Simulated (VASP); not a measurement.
Set up this calculation in VASP 6.6.1, as the native input.

| Item | Value |
| --- | --- |
| Task | single point |
| Functional | PBE |
| Potentials or basis | VASP PAW PBE potentials, release 64 (Zn, Sb, C) |
| Cutoff | 520 eV |
| k mesh | 2 × 2 × 2 |
| Occupations | fermi-dirac, width 0.146 eV |
| Spin | no spin polarisation |
| Dipole correction | no |
| Further INCAR settings | LREAL = Auto; ALGO = Normal; EDIFF = 1e-06; NBANDS = 66 |

The structure of ZnSb2C lies in POSCAR:

```
ZnSb2C
1.0
    7.6547581630      0.0000000000      0.0000000000
    0.0000000000      7.6547581630      0.0000000000
    0.0000000000      0.0000000000      5.9708967051
Zn Sb C
4 8 4
Direct
    0.0340769747      0.0469602034      0.0151717580
   -0.0123294555      0.5007407051     -0.0096268622
    0.5295322091     -0.0041930783      0.0139633968
    0.5052460075      0.5089984448      0.0040546674
   -0.0165608106      0.2740641775      0.3306200220
    0.2536227741     -0.0143898733      0.7444426222
    0.0342973605      0.7271880942      0.2641514462
    0.2701953420      0.4804491431      0.7131543569
    0.4987210463      0.2536372748      0.2669548778
    0.7651431796     -0.0190218942      0.6939925784
    0.4943735543      0.7375295051      0.2980960964
    0.7276053510      0.5183493607      0.7191675241
    0.2606354058      0.2500929434      0.5003149690
    0.2566150306      0.7350070218      0.5353998165
    0.6978617595      0.2637053917      0.5480496752
    0.7781934939      0.7270851517      0.4964524001
```

One way to write it, as run:

INCAR

```
SYSTEM = ZnSb2C
PREC = Accurate
ENCUT = 520
EDIFF = 1E-6
ISMEAR = -1
SIGMA = 0.146
LREAL = Auto
LASPH = .TRUE.
NELM = 80
ALGO = Normal
ISIF = 2
LWAVE = .FALSE.
LCHARG = .TRUE.
GGA = PE
LELF = .TRUE.
LVHAR = .TRUE.
NBANDS = 66
```

KPOINTS

```
regular mesh
0
G
  2 2 2
  0 0 0
```

Potentials or basis: VASP PAW PBE potentials, release 64 (Zn, Sb, C).

Command:

```console
$ cat potpaw_PBE.64/Zn/POTCAR potpaw_PBE.64/Sb/POTCAR potpaw_PBE.64/C/POTCAR > POTCAR
$ mpirun -np 1 vasp_std > vasp.out
```

Results of the run:

```yaml
Pressure: 2.5 GPa
Largest_force: 2.694 eV/Å
Band_gap_on_the_k_mesh: zero (bands 52 and 53 overlap by 0.20 eV)
```

Caveat: the k points lie up to 0.53 Å⁻¹ apart; the atoms stand as in a frame of molecular dynamics; spin-orbit coupling is left out, which moves the levels of the heavy elements; forces of over 1 eV/Å act on the atoms, so gaps and moduli don't describe the material at rest.

It took 8.7 min on 1 thread of Intel Xeon 8259CL, on a shared host, peak memory 0.47 GiB.
